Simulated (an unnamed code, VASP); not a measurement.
**Two plane-wave programs on SrTeO**

```xyz
3
Lattice="-2.0312 2.0312 3.7478 2.0312 -2.0312 3.7478 2.0312 2.0312 -3.7478" Properties=species:S:1:pos:R:3 pbc="T T T"
Sr    0.0000    0.0000    0.0000
Te    0.0000    0.0000    2.9757
O     0.0000    0.0000    4.5198
```

Alike in both runs: task relaxation of cell and atoms; functional LDA; k mesh 8 × 8 × 8; occupations gaussian, width 0.1 eV; no spin polarisation.

|  | VASP | unnamed code |
| --- | --- | --- |
| version | VASP 6.6.1 | unnamed code |
| potentials or method | VASP PAW LDA potentials, release 64 (Sr_sv, Te, O), cutoff 600 eV | scalar-relativistic, plane waves, PAW |
| valence electrons in the cell | 22 | 32 |

|  | VASP | unnamed code | unnamed code less VASP |
| --- | --- | --- | --- |
| relaxed volume (Å³/atom) | 23.96 | 32.46 | +8.497 |
| relaxed cell length with the largest relative difference (Å) | 5.577 | 5.599 | +0.0220 |

LDA's correlation is that of Perdew and Zunger in VASP and of Perdew and Wang (1992) in the unnamed code. One of these differences is far larger than is usual between the two programs; its cause wasn't traced. VASP's potentials hold 22 valence electrons a cell and the unnamed code's 32, so a difference there can come from the potentials and not from the codes.

Neither program's run includes spin-orbit coupling. Noted on VASP's run: the volume moved by over 15 %.
